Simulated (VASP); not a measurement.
The system is C.

```
CELL_PARAMETERS angstrom
2.51233 0.00000 0.00000
-1.25617 2.17574 0.00000
0.00000 0.00000 4.06998
ATOMIC_POSITIONS crystal
C 0.33333 0.66667 0.25000
C 0.66667 0.33333 0.75000
```

| Item | Value |
| --- | --- |
| Program | VASP 6.6.1 |
| Task | relaxation of cell and atoms |
| Functional | PBE |
| Potentials or basis | VASP PAW PBE potentials, release 64 (C) |
| Cutoff | 600 eV |
| k mesh | 17 × 17 × 9 |
| Occupations | fermi-dirac, width 0.03 eV |
| Spin | no spin polarisation |

At the start: pressure -30.0 GPa; volume 11.12 Å³/atom.

Q: How do energy, volume and symmetry change on relaxing?

A: Over 11 steps the energy falls by 568.1 meV/atom and the volume is 6.96 Å³/atom (-37.5 %); space group P6_3/mmc (No. 194, to 0.1 Å) before and after.

Step by step:
| step | energy change (eV) | largest force (eV/Å) | pressure (GPa) | volume (Å³) |
| --- | --- | --- | --- | --- |
| 1 | 0.0000 | 0.0000 | -29.99 | 22.25 |
| 2 | -0.9929 | 0.0000 | -17.94 | 16.19 |
| 3 | -1.1309 | 0.0000 | -3.00 | 14.24 |
| 4 | -1.1337 | 0.0000 | 0.40 | 13.92 |
| 5 | -1.1333 | 0.0000 | -1.13 | 14.06 |
| 6 | -1.1349 | 0.0000 | -1.24 | 14.06 |
| 7 | -1.1355 | 0.0000 | -1.40 | 14.05 |
| 8 | -1.1361 | 0.0000 | 0.38 | 13.88 |
| 9 | -1.1361 | 0.0000 | -0.02 | 13.92 |
| 10 | -1.1361 | 0.0000 | 0.01 | 13.91 |
| 11 | -1.1361 | 0.0000 | 0.02 | 13.91 |

Final structure:
```xyz
2
Lattice="2.1300 0.0000 0.0000 -1.0650 1.8446 0.0000 0.0000 0.0000 3.5414" Properties=species:S:1:pos:R:3 pbc="T T T"
C     0.0000    1.2297    0.8854
C     1.0650    0.6149    2.6561
```

Caveat: the volume moved by over 15 % at a fixed basis, so the end points are rough.

Timing: the PBE cell relaxation behind this (2 atoms in its input) took 96 s of wall time on one MPI rank of Intel Xeon (Emerald Rapids). Command: `mpirun -np 1 vasp_std > vasp.out`. The host was shared with other jobs.
